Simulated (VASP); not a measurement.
# CdPtC6N6 (Fm-3m) in VASP: relaxation of the atoms with PBE

Aim: the relaxation of the atoms of CdPtC6N6 with PBE.

All numbers are computed with VASP 6.6.1; they aren't measurements. Logs are shortened: lines on timing, memory, paths and dates and some standing lists are left out, and cuts for length are marked.

## (1) The cell of the first run

Symmetry: Fm-3m, No. 225, cubic system. Conventional cell: a = 10.923 Å, b = 10.923 Å, c = 10.923 Å, α = 90.00°, β = 90.00°, γ = 90.00°. Within 3.1 Å of Cd (site symmetry m-3m) lie 6 N at 2.34 Å. Pt (site symmetry m-3m) has 6 C at 2.03 Å within 2.7 Å. Within 1.5 Å of C (site symmetry 4mm) lie 1 N at 1.08 Å. Within 1.5 Å of N (site symmetry 4mm) lie 1 C at 1.08 Å.

## (2) Relaxation of the atoms, PBE

Input file INCAR:

```
SYSTEM = CdPtC6N6
  PREC = Accurate
  ENCUT = 520
  EDIFF = 1E-7
  ISMEAR = -1
  SIGMA = 0.05
  LREAL = .FALSE.
  LASPH = .TRUE.
  NELM = 60
  ALGO = Normal
  ISIF = 2
  LWAVE = .FALSE.
  LCHARG = .FALSE.
  GGA = PE
  IBRION = 2
  NSW = 80
  EDIFFG = -0.02
  KPAR = 2
```

Input file KPOINTS:

```
regular mesh
0
G
  5 5 5
  0 0 0
```

Input file POSCAR:

```
CdPtC6N6
1.0
    0.0000000000      5.4614000000      5.4614000000
    5.4614000000      0.0000000000      5.4614000000
    5.4614000000      5.4614000000      0.0000000000
Cd Pt C N
1 1 6 6
Direct
    0.5000000000      0.5000000000      0.5000000000
    0.0000000000      0.0000000000      0.0000000000
    0.8137000000      0.1863000000      0.8137000000
    0.8137000000      0.1863000000      0.1863000000
    0.1863000000      0.8137000000      0.1863000000
    0.1863000000      0.8137000000      0.8137000000
    0.8137000000      0.8137000000      0.1863000000
    0.1863000000      0.1863000000      0.8137000000
    0.7145000000      0.2855000000      0.7145000000
    0.7145000000      0.2855000000      0.2855000000
    0.2855000000      0.7145000000      0.2855000000
    0.2855000000      0.7145000000      0.7145000000
    0.7145000000      0.7145000000      0.2855000000
    0.2855000000      0.2855000000      0.7145000000
```

Potentials or basis: VASP PAW PBE potentials, release 64 (Cd, Pt, C, N).

The run is started by

```bash
> cat potpaw_PBE.64/Cd/POTCAR potpaw_PBE.64/Pt/POTCAR potpaw_PBE.64/C/POTCAR potpaw_PBE.64/N/POTCAR > POTCAR
> mpirun -np 2 vasp_std > vasp.out
```

OUTCAR:

```text
SYSTEM = CdPtC6N6
   PREC = Accurate
   ENCUT = 520
   EDIFF = 1E-7
   ISMEAR = -1
   LREAL = .FALSE.
   LASPH = .TRUE.
   NELM = 60
   ISIF = 2
   GGA = PE
   IBRION = 2
   NSW = 80
   EDIFFG = -0.02

 ion  position               nearest neighbor table
   1  0.500  0.500  0.500-   9 2.34  10 2.34  11 2.34  12 2.34  13 2.34  14 2.34
   2  0.000  0.000  0.000-   3 2.03   4 2.03   5 2.03   6 2.03   7 2.03   8 2.03
   3  0.814  0.186  0.814-   9 1.08   2 2.03
   4  0.814  0.186  0.186-  10 1.08   2 2.03
   5  0.186  0.814  0.186-  11 1.08   2 2.03
   6  0.186  0.814  0.814-  12 1.08   2 2.03
   7  0.814  0.814  0.186-  13 1.08   2 2.03
   8  0.186  0.186  0.814-  14 1.08   2 2.03
   9  0.715  0.285  0.715-   3 1.08   1 2.34
  10  0.715  0.285  0.285-   4 1.08   1 2.34
  11  0.285  0.715  0.285-   5 1.08   1 2.34
  12  0.285  0.715  0.715-   6 1.08   1 2.34
  13  0.715  0.715  0.285-   7 1.08   1 2.34
  14  0.285  0.285  0.715-   8 1.08   1 2.34

  LATTYP: Found a face centered cubic cell.
 ALAT       =    10.9228000000

  Lattice vectors:

 A1 = (   0.0000000000,   5.4614000000,   5.4614000000)
 A2 = (   5.4614000000,   0.0000000000,   5.4614000000)
 A3 = (   5.4614000000,   5.4614000000,   0.0000000000)

Analysis of symmetry for initial positions (statically):
=====================================================================
 Subroutine PRICEL returns:
 Original cell was already a primitive cell.

 Routine SETGRP: Setting up the symmetry group for a
 face centered cubic supercell.

 Subroutine GETGRP returns: Found 48 space group operations
 (whereof 48 operations were pure point group operations)
 out of a pool of 48 trial point group operations.

The static configuration has the point symmetry O_h .

Analysis of symmetry for dynamics (positions and initial velocities):
=====================================================================
 Subroutine PRICEL returns:
 Original cell was already a primitive cell.

 Routine SETGRP: Setting up the symmetry group for a
 face centered cubic supercell.

 Subroutine GETGRP returns: Found 48 space group operations
 (whereof 48 operations were pure point group operations)
 out of a pool of 48 trial point group operations.

The dynamic configuration has the point symmetry O_h .

 Subroutine INISYM returns: Found 48 space group operations
 (whereof 48 operations are pure point group operations),
 and found     1 'primitive' translations

----------------------------------------------------------------------------------------

                                     Primitive cell
[... 90 lines left out ...]
 SYSTEM =  CdPtC6N6
   PREC   = accura    normal or accurate (medium, high low for compatibility)
   ISTART =      0    job   : 0-new  1-cont  2-samecut
   ICHARG =      2    charge: 1-file 2-atom 10-const
   ISPIN  =      1    spin polarized calculation?
   LNONCOLLINEAR =      F non collinear calculations
   LSORBIT =      F    spin-orbit coupling
   LASPH  =      T    aspherical Exc in radial PAW
   ENCUT  =  520.0 eV  38.22 Ry    6.18 a.u.  14.36 14.36 14.36*2*pi/ulx,y,z
   NELM   =     60;   NELMIN=  2; NELMDL= -5     # of ELM steps
   EDIFF  = 0.1E-06   stopping-criterion for ELM
   LREAL  =      F    real-space projection
   EDIFFG = -.2E-01   stopping-criterion for IOM
   NSW    =     80    number of steps for IOM
   IBRION =      2    ionic relax: 0-MD 1-quasi-New 2-CG
   NFREE  =      1    steps in history (QN), initial steepest desc. (CG)
   ISIF   =      2    stress and relaxation
   ISYM   =      2    0-nonsym 1-usesym 2-fastsym
   POTIM  = 0.5000    time-step for ionic-motion
   TEBEG  =    0.0;   TEEND  =   0.0 temperature during run
   PSTRESS=    0.0 pullay stress
   NELECT =      76.0000    total number of electrons
   NUPDOWN=      -1.0000    fix difference up-down
   EMIN   =  10.00;   EMAX   =-10.00  energy-range for DOS
   EFERMI =   0.00;   METHOD = LEGACY
   ISMEAR =    -1;   SIGMA  =   0.05  broadening in eV -4-tet -1-fermi 0-gaus
   EFERMI_NEDOS =   21; number of points for ismear=-14 and -15
   IALGO  =     38    algorithm
   IMIX   =      4    mixing-type and parameters
     AMIX     =   0.40;   BMIX     =  1.00
     AMIX_MAG =   1.60;   BMIX_MAG =  1.00
  volume/ion in A,a.u.               =      23.27       157.04
  Fermi-wavevector in a.u.,A,eV,Ry     =   1.007779  1.904426 13.818333  1.015619
  Thomas-Fermi vector in A             =   2.140605
   LORBIT       =      0    0 simple, 1 ext, 2 COOP (PROOUT), +10 PAW based schemes
   GGA     = PE    functional components
   LHFCALC =     F    Hartree Fock is set to
   AEXX    =    0.0000 exact exchange contribution
   IVDW    =     0    specifies the selected vdW correction
   LEPSILON=     F    determine dielectric tensor
   LRPA    =     F    only Hartree local field effects (RPA)
 conjugate gradient relaxation of ions
 non-spin polarized calculation
  energy-cutoff  :      520.00
  volume of cell :      325.79
 maximum number of plane-waves:      8801
 NGX is ok and might be reduce to    60
   NGX = 29   NGY = 29   NGZ = 29

--------------------------------------- Ionic step        1  -------------------------------------------

 number of electron      76.0000002 magnetization

 Free energy of the ion-electron system (eV)
  ---------------------------------------------------
  ext. energy  EPLUGINS =         0.00000000
  ---------------------------------------------------
  free energy    TOTEN  =      -104.83116616 eV

  energy without entropy =     -104.83116616  energy(sigma->0) =     -104.83116616

------------------------ aborting loop because EDIFF is reached ----------------------------------------

  FORCE on cell =-STRESS in cart. coord.  units (eV):
  Direction    XX          YY          ZZ          XY          YZ          ZX
  --------------------------------------------------------------------------------------
  -------------------------------------------------------------------------------------
  Total       25.2416036     25.2416036     25.2416036      0.0000000      0.0000000      0.0000000
  in kB      124.1325196    124.1325196    124.1325196      0.0000000      0.0000000      0.0000000
  external PRESSURE =     124.1325196 kB  Pullay stress =       0.0000000 kB
[... 323 lines left out ...]
--------------------------------------- Ionic step        8  -------------------------------------------

 number of electron      76.0000008 magnetization

 Free energy of the ion-electron system (eV)
  ---------------------------------------------------
  ext. energy  EPLUGINS =         0.00000000
  ---------------------------------------------------
  free energy    TOTEN  =      -107.44590156 eV

  energy without entropy =     -107.44590156  energy(sigma->0) =     -107.44590156

 E-fermi :  -2.8644     XC(G=0):  -6.4751

 val. band max:       -4.0652216728   @ k =  -0.4000   0.2000   0.0000
 cond. band min:       1.2887023108   @ k =   0.4000   0.4000   0.0000
 fundamental gap:      5.3539239836
 Fermi energy:        -2.8643643467

 k-point     1 :       0.0000    0.0000    0.0000
  band No.  band energies     occupation
      1     -19.4172      2.00000
      2     -19.2491      2.00000
      3     -19.2491      2.00000
      4     -19.2491      2.00000
      5     -19.2221      2.00000
      6     -19.2221      2.00000
[... 520 lines left out ...]
  FREE ENERGIE OF THE ION-ELECTRON SYSTEM (eV)
  ---------------------------------------------------
  free  energy   TOTEN  =      -107.4459015586 eV

  energy  without entropy=     -107.4459015585  energy(sigma->0) =     -107.44590156

 reached required accuracy - stopping structural energy minimisation
```

OSZICAR:

```text
N       E                     dE             d eps       ncg     rms          rms(c)
DAV:   1     0.576483268970E+03    0.57648E+03   -0.35102E+04   920   0.141E+03
DAV:   2    -0.635397389859E+02   -0.64002E+03   -0.62995E+03  1234   0.338E+02
DAV:   3    -0.125503024334E+03   -0.61963E+02   -0.61706E+02  1028   0.113E+02
[... 105 lines left out ...]
DAV:   3    -0.107445921800E+03    0.63806E-05   -0.32719E-04  1108   0.819E-02    0.360E-02
DAV:   4    -0.107445903027E+03    0.18774E-04   -0.77349E-05  1104   0.443E-02    0.231E-02
DAV:   5    -0.107445901790E+03    0.12361E-05   -0.97187E-06  1148   0.162E-02    0.472E-03
DAV:   6    -0.107445901540E+03    0.25091E-06   -0.19365E-06  1188   0.885E-03    0.229E-03
DAV:   7    -0.107445901559E+03   -0.18988E-07   -0.15587E-07   694   0.214E-03
   8 F= -.10744590E+03 E0= -.10744590E+03  d E =-.153820E-02
```

CONTCAR:

```text
CdPtC6N6
   1.00000000000000
     0.0000000000000000    5.4614000000000003    5.4614000000000003
     5.4614000000000003    0.0000000000000000    5.4614000000000003
     5.4614000000000003    5.4614000000000003    0.0000000000000000
  Cd              Pt              C               N
     1     1     6     6
Direct
     0.5000000000000000    0.5000000000000000    0.5000000000000000
[... 17 lines left out ...]
  0.00000000E+00  0.00000000E+00  0.00000000E+00
  0.00000000E+00  0.00000000E+00  0.00000000E+00
  0.00000000E+00  0.00000000E+00  0.00000000E+00
  0.00000000E+00  0.00000000E+00  0.00000000E+00
  0.00000000E+00  0.00000000E+00  0.00000000E+00
  0.00000000E+00  0.00000000E+00  0.00000000E+00
  0.00000000E+00  0.00000000E+00  0.00000000E+00
  0.00000000E+00  0.00000000E+00  0.00000000E+00
  0.00000000E+00  0.00000000E+00  0.00000000E+00
  0.00000000E+00  0.00000000E+00  0.00000000E+00
  0.00000000E+00  0.00000000E+00  0.00000000E+00
```

It took 15 min on 2 MPI ranks of Intel Xeon Platinum 8259CL at 2.50GHz (Skylake/Cascade Lake), shared host; peak memory 0.65 GiB.

What came out:

* Free energy: -107.4459 eV
* Pressure after relaxing: 1.9 GPa
* Largest force after relaxing: 0.016 eV/Å
* Band gap on the k mesh: 5.35 eV (least direct gap 5.51 eV)

Forces on the atoms (eV/Å):
```
Cd   0.000  0.000  0.000
Pt   0.000  0.000  0.000
C    0.000 -0.013  0.000
C    0.013  0.000  0.000
C    0.000  0.013  0.000
C   -0.013  0.000  0.000
C    0.000  0.000 -0.013
C    0.000  0.000  0.013
N    0.000  0.016  0.000
N   -0.016  0.000  0.000
N    0.000 -0.016  0.000
N    0.016  0.000  0.000
N    0.000  0.000  0.016
N    0.000  0.000 -0.016
```

Final structure:
```
Cd Pt C N
1.0
     0.00000    5.46140    5.46140
     5.46140    0.00000    5.46140
     5.46140    5.46140    0.00000
Cd Pt C N
1 1 6 6
Direct
  0.50000 0.50000 0.50000
  0.00000 0.00000 0.00000
  0.81689 0.18311 0.81689
  0.81689 0.18311 0.18311
  0.18311 0.81689 0.18311
  0.18311 0.81689 0.81689
  0.81689 0.81689 0.18311
  0.18311 0.18311 0.81689
  0.71066 0.28934 0.71066
  0.71066 0.28934 0.28934
  0.28934 0.71066 0.28934
  0.28934 0.71066 0.71066
  0.71066 0.71066 0.28934
  0.28934 0.28934 0.71066
```

Caveat: spin-orbit coupling is left out, which moves the levels of the heavy elements; an odd mesh through Γ misses points on the zone boundary, where band edges can lie.
